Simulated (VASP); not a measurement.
# SiC (F-43m) in VASP: a series of runs

Runs on SiC. Level: HSE06. Tasks: single point, relaxation of cell and atoms.

All numbers are computed with VASP 6.6.1; they aren't measurements. Logs are shortened: lines on timing, memory, paths and dates and some standing lists are left out, and cuts for length are marked.

**What was measured.**

From “Insight into the structural, elastic and electronic properties of a new orthorhombic 6O-SiC polytype”, 2020, pmc:7200658, for a bulk crystal of SiC: band gap 2.4 eV (indirect).

How close the calculation comes is told below.

## 1. The cell of the first run

Symmetry: F-43m, No. 216, cubic system. Conventional cell: a = 4.349 Å, b = 4.349 Å, c = 4.349 Å, α = 90.00°, β = 90.00°, γ = 90.00°. Si (site symmetry -43m) has 4 C at 1.88 Å within 2.5 Å. Within 2.5 Å of C (site symmetry -43m) lie 4 Si at 1.88 Å.

## 2. Single point, HSE06

Input file POSCAR:

```
SiC
1.0
    0.0000000000      2.1746506957      2.1746506957
    2.1746506957      0.0000000000      2.1746506957
    2.1746506957      2.1746506957      0.0000000000
Si C
1 1
Direct
    0.0000000000      0.0000000000      0.0000000000
    0.2500000000      0.2500000000      0.2500000000
```

Input file INCAR.step1:

```
SYSTEM = SiC
PREC = Accurate ; ENCUT = 520
EDIFF = 1E-5 ; ISMEAR = -1
SIGMA = 0.02 ; LREAL = .FALSE.
LASPH = .TRUE. ; NELM = 60
ALGO = Normal ; ISIF = 2
LWAVE = .TRUE. ; LCHARG = .FALSE.
GGA = PE ; NBANDS = 11
```

Input file INCAR.step2:

```
SYSTEM = SiC
PREC = Accurate ; ENCUT = 520
EDIFF = 1E-6 ; ISMEAR = -1
SIGMA = 0.02 ; LREAL = .FALSE.
LASPH = .TRUE. ; NELM = 60
ALGO = Normal ; ISIF = 2
LWAVE = .FALSE. ; LCHARG = .FALSE.
GGA = PE ; LHFCALC = .TRUE.
HFSCREEN = 0.2079 ; PRECFOCK = Normal
ISTART = 1 ; NBANDS = 11
```

Input file KPOINTS:

```
regular mesh
0
G
  6 6 6
  0 0 0
```

Potentials or basis: VASP PAW PBE potentials, release 64 (Si, C).

The run is started by

```sh
> cat potpaw_PBE.64/Si/POTCAR potpaw_PBE.64/C/POTCAR > POTCAR
> cp INCAR.step1 INCAR
> mpirun -np 1 vasp_std > vasp.out
> cp INCAR.step2 INCAR
> mpirun -np 1 vasp_std > vasp.out
```

OUTCAR:

```text
SYSTEM = SiC
   PREC = Accurate
   ENCUT = 520
   EDIFF = 1E-6
   ISMEAR = -1
   LREAL = .FALSE.
   LASPH = .TRUE.
   NELM = 60
   ISIF = 2
   GGA = PE
   LHFCALC = .TRUE.
   HFSCREEN = 0.2079
   PRECFOCK = Normal
   ISTART = 1

 ion  position               nearest neighbor table
   1  0.000  0.000  0.000-   2 1.88   2 1.88   2 1.88   2 1.88
   2  0.250  0.250  0.250-   1 1.88   1 1.88   1 1.88   1 1.88

  LATTYP: Found a face centered cubic cell.
 ALAT       =     4.3493013914

  Lattice vectors:

 A1 = (   0.0000000000,   2.1746506957,   2.1746506957)
 A2 = (   2.1746506957,   0.0000000000,   2.1746506957)
 A3 = (   2.1746506957,   2.1746506957,   0.0000000000)

Analysis of symmetry for initial positions (statically):
=====================================================================
 Subroutine PRICEL returns:
 Original cell was already a primitive cell.

 Routine SETGRP: Setting up the symmetry group for a
 face centered cubic supercell.

 Subroutine GETGRP returns: Found 24 space group operations
 (whereof 24 operations were pure point group operations)
 out of a pool of 48 trial point group operations.

The static configuration has the point symmetry T_d .

Analysis of symmetry for dynamics (positions and initial velocities):
=====================================================================
 Subroutine PRICEL returns:
 Original cell was already a primitive cell.

 Routine SETGRP: Setting up the symmetry group for a
 face centered cubic supercell.

 Subroutine GETGRP returns: Found 24 space group operations
 (whereof 24 operations were pure point group operations)
 out of a pool of 48 trial point group operations.

The dynamic configuration has the point symmetry T_d .

 Subroutine INISYM returns: Found 24 space group operations
 (whereof 24 operations are pure point group operations),
 and found     1 'primitive' translations

----------------------------------------------------------------------------------------

                                     Primitive cell

  volume of cell :      20.5683

  direct lattice vectors                    reciprocal lattice vectors
     0.000000000  2.174650696  2.174650696    -0.229921983  0.229921983  0.229921983
     2.174650696  0.000000000  2.174650696     0.229921983 -0.229921983  0.229921983
     2.174650696  2.174650696  0.000000000     0.229921983  0.229921983 -0.229921983

  length of vectors
     3.075420507  3.075420507  3.075420507     0.398236556  0.398236556  0.398236556

  position of ions in fractional coordinates (direct lattice)
     0.000000000  0.000000000  0.000000000
     0.250000000  0.250000000  0.250000000

  ion indices of the primitive-cell ions
   primitive index   ion index
                 1           1
                 2           2

----------------------------------------------------------------------------------------

 KPOINTS: regular mesh

Automatic generation of k-mesh.
 Grid dimensions read from file:
 generate k-points for:    6    6    6

 Generating k-lattice:

  Cartesian coordinates                     Fractional coordinates (reciprocal lattice)
    -0.038320330  0.038320330  0.038320330     0.166666667  0.000000000  0.000000000
     0.038320330 -0.038320330  0.038320330     0.000000000  0.166666667  0.000000000
     0.038320330  0.038320330 -0.038320330     0.000000000  0.000000000  0.166666667

  Length of vectors
     0.066372759  0.066372759  0.066372759

  Shift w.r.t. Gamma in fractional coordinates (k-lattice)
     0.000000000  0.000000000  0.000000000

 Subroutine IBZKPT returns following result:
 ===========================================

 Found     16 irreducible k-points:

 Following reciprocal coordinates:
            Coordinates               Weight
  0.000000  0.000000  0.000000      1.000000
  0.166667  0.000000  0.000000      8.000000
  0.333333  0.000000  0.000000      8.000000
  0.500000  0.000000  0.000000      4.000000
  0.166667  0.166667  0.000000      6.000000
  0.333333  0.166667  0.000000     24.000000
[... 8 lines left out ...]
 -0.333333  0.333333  0.166667     24.000000
 -0.333333  0.500000  0.166667     12.000000
   k-points           NKPTS =     16   k-points in BZ     NKDIM =    216   number of bands    NBANDS=     11
   number of dos      NEDOS =    301   number of ions     NIONS =      2
   total plane-waves  NPLWV =  13824
   dimension x,y,z NGX =    24 NGY =   24 NGZ =   24
   dimension x,y,z NGXF=    48 NGYF=   48 NGZF=   48
   ions per type =               1   1
   NGX,Y,Z   is equivalent  to a cutoff of  12.97, 12.97, 12.97 a.u.
   NGXF,Y,Z  is equivalent  to a cutoff of  25.95, 25.95, 25.95 a.u.
 SYSTEM =  SiC
   PREC   = accura    normal or accurate (medium, high low for compatibility)
   ISTART =      1    job   : 0-new  1-cont  2-samecut
   ICHARG =      0    charge: 1-file 2-atom 10-const
   ISPIN  =      1    spin polarized calculation?
   LNONCOLLINEAR =      F non collinear calculations
   LSORBIT =      F    spin-orbit coupling
   LASPH  =      T    aspherical Exc in radial PAW
   ENCUT  =  520.0 eV  38.22 Ry    6.18 a.u.   5.72  5.72  5.72*2*pi/ulx,y,z
   NELM   =     60;   NELMIN=  2; NELMDL=  0     # of ELM steps
   EDIFF  = 0.1E-05   stopping-criterion for ELM
   LREAL  =      F    real-space projection
   EDIFFG = 0.1E-04   stopping-criterion for IOM
   NSW    =      0    number of steps for IOM
   IBRION =     -1    ionic relax: 0-MD 1-quasi-New 2-CG
   NFREE  =      0    steps in history (QN), initial steepest desc. (CG)
   ISIF   =      2    stress and relaxation
   ISYM   =      3    0-nonsym 1-usesym 2-fastsym
   POTIM  = 0.5000    time-step for ionic-motion
   TEBEG  =    0.0;   TEEND  =   0.0 temperature during run
   PSTRESS=    0.0 pullay stress
   NELECT =       8.0000    total number of electrons
   NUPDOWN=      -1.0000    fix difference up-down
   EMIN   =  10.00;   EMAX   =-10.00  energy-range for DOS
   EFERMI =   0.00;   METHOD = LEGACY
   ISMEAR =    -1;   SIGMA  =   0.02  broadening in eV -4-tet -1-fermi 0-gaus
   EFERMI_NEDOS =   21; number of points for ismear=-14 and -15
   IALGO  =     38    algorithm
   IMIX   =      1    mixing-type and parameters
     AMIX     =   0.40;   BMIX     =  1.00
     AMIX_MAG =   1.60;   BMIX_MAG =  1.00
  volume/ion in A,a.u.               =      10.28        69.40
  Fermi-wavevector in a.u.,A,eV,Ry     =   1.195011  2.258244 19.429825  1.428052
  Thomas-Fermi vector in A             =   2.330987
   LORBIT       =      0    0 simple, 1 ext, 2 COOP (PROOUT), +10 PAW based schemes
   GGA     = PE    functional components
   LHFCALC =     T    Hartree Fock is set to
   PRECFOCK=normal    Normal, Fast or Accurate (Low or Medium for compatibility)
   ENCUT4O =  -1.0   cutoff for four orbital integrals eV
   NKREDX  =     1    reduce k-point grid by
   NKREDY  =     1    reduce k-point grid by
   NKREDZ  =     1    reduce k-point grid by
   AEXX    =    0.2500 exact exchange contribution
   HFSCREEN=    0.2079 screening length (either q_TF or 0.3 A-1)
   HFSCREENC=   0.2079 screening length for correlation (either q_TF or 0.3 A-1)
   ENCUTFOCK=  -1.0 apply spherical cutoff to Coloumb kernel
   IVDW    =     0    specifies the selected vdW correction
   LEPSILON=     F    determine dielectric tensor
   LRPA    =     F    only Hartree local field effects (RPA)
 non-spin polarized calculation
  energy-cutoff  :      520.00
  volume of cell :       20.57
 maximum number of plane-waves:       568
  NGX = 18; NGY = 18; NGZ = 18

 number of electron       8.0000001 magnetization

 Free energy of the ion-electron system (eV)
  ---------------------------------------------------
  ext. energy  EPLUGINS =         0.00000000
  ---------------------------------------------------
  free energy    TOTEN  =       -17.41584480 eV

  energy without entropy =      -17.41584480  energy(sigma->0) =      -17.41584480

 E-fermi :   8.0560     XC(G=0):  -9.3760

 val. band max:        7.5601155923   @ k =   0.0000   0.0000   0.0000
 cond. band min:       9.7882836705   @ k =   0.5000   0.5000   0.0000
 fundamental gap:      2.2281680781
 Fermi energy:         8.0559515587

 k-point     1 :       0.0000    0.0000    0.0000
  band No.  band energies     occupation
      1      -9.4750      2.00000
      2       7.5601      2.00000
      3       7.5601      2.00000
      4       7.5601      2.00000
      5      15.1716      0.00000
      6      16.1897      0.00000
      7      16.1897      0.00000
      8      16.1897      0.00000
      9      23.6776      0.00000
     10      23.6776      0.00000
     11      25.6322      0.00000

 k-point     2 :       0.1667    0.0000    0.0000
  band No.  band energies     occupation
      1      -8.8863      2.00000
      2       4.9745      2.00000
      3       7.2011      2.00000
      4       7.2011      2.00000
      5      15.2134      0.00000
      6      16.7583      0.00000
      7      16.7583      0.00000
      8      17.4051      0.00000
      9      22.0240      0.00000
     10      22.0240      0.00000
     11      24.7333      0.00000

 k-point     3 :       0.3333    0.0000    0.0000
  band No.  band energies     occupation
      1      -7.2213      2.00000
      2       0.7634      2.00000
      3       6.6334      2.00000
      4       6.6334      2.00000
      5      14.5159      0.00000
      6      16.5268      0.00000
      7      16.5268      0.00000
      8      19.0682      0.00000
      9      23.4813      0.00000
     10      23.4813      0.00000
     11      24.4160      0.00000

 k-point     4 :       0.5000    0.0000    0.0000
  band No.  band energies     occupation
      1      -5.6013      2.00000
      2      -1.8250      2.00000
      3       6.4008      2.00000
      4       6.4008      2.00000
      5      14.2540      0.00000
      6      16.0625      0.00000
      7      16.0625      0.00000
      8      19.1482      0.00000
      9      25.5305      0.00000
     10      26.7061      0.00000
     11      26.7061      0.00000

 k-point     5 :       0.1667    0.1667    0.0000
  band No.  band energies     occupation
      1      -8.6894      2.00000
      2       5.6106      2.00000
      3       6.3490      2.00000
      4       6.3490      2.00000
      5      14.2871      0.00000
      6      16.3153      0.00000
      7      18.0840      0.00000
      8      18.0840      0.00000
      9      19.8201      0.00000
     10      24.5395      0.00000
     11      27.9930      0.00000
[... 99 lines left out ...]
 k-point    13 :       0.5000    0.5000    0.0000
  band No.  band energies     occupation
      1      -4.0327      2.00000
      2      -0.9988      2.00000
      3       4.0491      2.00000
      4       4.0491      2.00000
      5       9.7883      0.00000
      6      12.9539      0.00000
      7      23.5685      0.00000
      8      23.5685      0.00000
      9      24.3906      0.00000
     10      29.6781      0.00000
     11      31.7505      0.00000

 k-point    14 :       0.5000    0.3333    0.1667
  band No.  band energies     occupation
      1      -5.8226      2.00000
      2       1.0046      2.00000
      3       3.0818      2.00000
      4       4.9331      2.00000
      5      13.5783      0.00000
      6      16.6236      0.00000
      7      17.5965      0.00000
      8      20.9529      0.00000
      9      22.6906      0.00000
     10      26.1924      0.00000
     11      30.0553      0.00000

 k-point    15 :      -0.3333    0.3333    0.1667
  band No.  band energies     occupation
      1      -4.4270      2.00000
      2      -0.5270      2.00000
      3       2.4013      2.00000
      4       4.1710      2.00000
      5      13.8120      0.00000
      6      16.8180      0.00000
      7      19.5327      0.00000
      8      20.3827      0.00000
      9      22.2885      0.00000
     10      25.8749      0.00000
     11      30.6529      0.00000

 k-point    16 :      -0.3333    0.5000    0.1667
  band No.  band energies     occupation
      1      -3.8535      2.00000
      2      -0.4292      2.00000
      3       2.6202      2.00000
      4       2.8087      2.00000
      5      12.5929      0.00000
      6      15.9239      0.00000
      7      20.0305      0.00000
      8      21.4857      0.00000
      9      23.7360      0.00000
     10      27.1878      0.00000
     11      30.8515      0.00000

------------------------ aborting loop because EDIFF is reached ----------------------------------------

  FORCE on cell =-STRESS in cart. coord.  units (eV):
  Direction    XX          YY          ZZ          XY          YZ          ZX
  --------------------------------------------------------------------------------------
  -------------------------------------------------------------------------------------
  Total       -0.0523329     -0.0523329     -0.0523329     -0.0000000      0.0000000      0.0000000
  in kB       -4.0764910     -4.0764910     -4.0764910     -0.0000000      0.0000000      0.0000000
  external PRESSURE =      -4.0764910 kB  Pullay stress =       0.0000000 kB

 VOLUME and BASIS-vectors are now :
 -----------------------------------------------------------------------------
  energy-cutoff  :      520.00
  volume of cell :       20.57
      direct lattice vectors                 reciprocal lattice vectors
     0.000000000  2.174650696  2.174650696    -0.229921983  0.229921983  0.229921983
     2.174650696  0.000000000  2.174650696     0.229921983 -0.229921983  0.229921983
     2.174650696  2.174650696  0.000000000     0.229921983  0.229921983 -0.229921983

 POSITION                                       TOTAL-FORCE (eV/Angst)
 -----------------------------------------------------------------------------------
      0.00000      0.00000      0.00000        -0.000000     -0.000000     -0.000000
      1.08733      1.08733      1.08733         0.000000      0.000000      0.000000
 -----------------------------------------------------------------------------------
    total drift:                               -0.000000     -0.000001     -0.000000

  FREE ENERGIE OF THE ION-ELECTRON SYSTEM (eV)
  ---------------------------------------------------
  free  energy   TOTEN  =       -17.4158447985 eV

  energy  without entropy=      -17.4158447985  energy(sigma->0) =      -17.41584480
```

Wall time 4.6 min (1 thread of Intel Xeon Platinum 8259CL at 2.50GHz (Skylake/Cascade Lake), shared host); peak memory 0.24 GiB.

What came out:

* Free energy: -17.4158 eV
* Pressure: -0.4 GPa
* Band gap on the k mesh: 2.23 eV (least direct gap 5.74 eV)

Caveat: the PAW data sets were made with another functional, which shifts forces and pressure a little.

## 3. Relaxation of cell and atoms, HSE06

This run uses another cell than the first one, of 10.33 Å³/atom.

Input file POSCAR:

```
SiC
1.0
    0.0000000000      2.1780503294      2.1780503294
    2.1780503294      0.0000000000      2.1780503294
    2.1780503294      2.1780503294      0.0000000000
Si C
1 1
Direct
    0.0000000000      0.0000000000      0.0000000000
    0.2500000000      0.2500000000      0.2500000000
```

Input file INCAR.step1:

```
SYSTEM = SiC
PREC = Accurate
ENCUT = 600
EDIFF = 1E-5
ISMEAR = -1
SIGMA = 0.02
LREAL = .False.
LASPH = .True.
NELM = 100
ALGO = Normal
LWAVE = .True.
LCHARG = .False.
GGA = PE
NBANDS = 11
```

Input file INCAR.step2:

```
SYSTEM = SiC
PREC = Accurate
ENCUT = 600
EDIFF = 1E-7
ISMEAR = -1
SIGMA = 0.02
LREAL = .False.
LASPH = .True.
NELM = 100
ALGO = Normal
ISIF = 3
LWAVE = .False.
LCHARG = .False.
GGA = PE
LHFCALC = .True.
HFSCREEN = 0.2079
PRECFOCK = Normal
IBRION = 2
NSW = 80
EDIFFG = -0.005
ISTART = 1
```

Input file KPOINTS:

```
Automatic mesh
0
Gamma
  6 6 6
  0 0 0
```

Potentials or basis: VASP PAW PBE potentials, release 64 (Si, C).

The run is started by

```sh
> cat potpaw_PBE.64/Si/POTCAR potpaw_PBE.64/C/POTCAR > POTCAR
> cp INCAR.step1 INCAR
> mpirun -np 1 vasp_std > vasp.out
> cp INCAR.step2 INCAR
> mpirun -np 1 vasp_std > vasp.out
```

Run time: 15 min. Hardware: 1 thread of Intel Xeon Platinum 8259CL at 2.50GHz (Skylake/Cascade Lake), shared host; peak memory 0.26 GiB.

The run converged. Its results:

- Free energy: -17.4178 eV
- Relaxed volume: 10.26 Å³/atom
- Relaxed cell: a = 3.073 Å, b = 3.073 Å, c = 3.073 Å, α = 60.00°, β = 60.00°, γ = 60.00°
- Space group after relaxing (to 0.1 Å): F-43m (No. 216)
- Energy gained by relaxing: 0.4 meV/atom
- Ionic steps: 3
- Pressure after relaxing: 0.0 GPa
- Band gap on the k mesh: 2.23 eV (least direct gap 5.74 eV)

The path:
```tsv
step	energy change (eV)	largest force (eV/Å)	pressure (GPa)	volume (Å³)
1	0.0000	0.0000	-1.63	20.66
2	0.0002	0.0000	1.91	20.35
3	-0.0007	0.0000	0.00	20.52
```

Final structure:
```yaml
crystal:
  lattice:
    - [0.00000, 2.17291, 2.17291]
    - [2.17291, 0.00000, 2.17291]
    - [2.17291, 2.17291, 0.00000]
  atoms:
    - { symbol: Si, position: [0.00000, 0.00000, 0.00000] }
    - { symbol: C, position: [0.25000, 0.25000, 0.25000] }
```

Levels at points of the mesh, in eV from the valence-band top:
| k point | band 1 | band 2 | band 3 | band 4 | band 5 | band 6 | band 7 | band 8 |
| --- | --- | --- | --- | --- | --- | --- | --- | --- |
| (0.00, 0.00, 0.00) | -17.05 | 0.00 | 0.00 | 0.00 | 7.64 | 8.65 | 8.65 | 8.65 |
| (0.50, 0.00, 0.00) | -13.17 | -9.40 | -1.16 | -1.16 | 6.72 | 8.51 | 8.51 | 11.60 |
| (0.50, 0.50, 0.00) | -11.60 | -8.57 | -3.52 | -3.52 | 2.23 | 5.40 | 16.04 | 16.04 |

Caveat: the PAW data sets were made with another functional, which shifts forces and pressure a little.

## 4. Comparison with measurements

Step 2. Against the measured gap of SiC, 2.4 eV (indirect; quoted in “Insight into the structural, elastic and electronic properties of a new orthorhombic 6O-SiC polytype”, 2020, pmc:7200658), the calculated 2.23 eV is off by -0.17 eV. The value is that of HSE06 on a finite k mesh, which can miss the band edges, without temperature or zero-point motion.
